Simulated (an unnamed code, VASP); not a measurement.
## Two plane-wave programs on InP

File INCAR:

```
SYSTEM = InP
PREC = Accurate
ENCUT = 520
EDIFF = 1E-6
ISMEAR = 0
SIGMA = 0.15
LREAL = .False.
LASPH = .True.
NELM = 80
ALGO = Normal
ISIF = 2
LWAVE = .False.
LCHARG = .False.
GGA = PE
NBANDS = 16
```

The input KPOINTS:

```
regular mesh
0
Gamma
  18 18 18
  0 0 0
```

File POSCAR:

```
InP
1.0
    0.0000000000      2.7701604146      2.7701604146
    2.7701604146      0.0000000000      2.7701604146
    2.7701604146      2.7701604146      0.0000000000
In P
1 1
Direct
    0.0000000000      0.0000000000      0.0000000000
    0.5000000000      0.5000000000      0.5000000000
```

Input for the unnamed code:

```yaml
crystal:
  lattice:
    - [0.0, 2.7701604146, 2.7701604146]
    - [2.7701604146, 0.0, 2.7701604146]
    - [2.7701604146, 2.7701604146, 0.0]
  atoms:
    - { symbol: In, position: [0.0, 0.0, 0.0] }
    - { symbol: P, position: [0.5, 0.5, 0.5] }
basis:
  ecutwfc: 420
kpoints:
  mp_grid: { grid: [18, 18, 18] }
hamiltonian:
  xc: pbe
scf:
  occupations: { method: gaussian, width: 0.15 }
output:
  forces: true
  stress: true
  eigenvalues: true
  write_density: true
  write_potential: true
  elf: true
  volumetric_format: npy
```

Alike in both runs: task single point; functional PBE; k mesh 18 × 18 × 18; occupations gaussian, width 0.15 eV; no spin polarisation.

```csv
,VASP,unnamed code
version,VASP 6.6.1,unnamed code
potentials or method,"VASP PAW PBE potentials, release 64 (In_d, P)","scalar-relativistic, plane waves, PAW"
plane-wave cutoff (eV),520,420
valence electrons in the cell,18,18
```

```tsv
	VASP	unnamed code	unnamed code less VASP
gap on the k mesh at the Fermi level (eV)	none	none	-
pressure (GPa)	0.0	0.0	+0.05
```

A gap of «none» marks a metal or a gap that the smearing closes. With one functional, cell and mesh, what is left measures potentials, basis and numerics.

Run times:

- unnamed code: 17 s of wall time on 2 threads of an Intel Xeon at 2.5 GHz (Skylake/Cascade Lake), started by `dft run input.yaml --threads 2 --pin off --max-ram 5120MiB --backend cpu --events-out ev --progress --plain --runs-dir out`.

Each time is that of a single run on a host shared with other jobs, which can slow it. A run may also have computed things that aren't shown. The unnamed code was a development build.
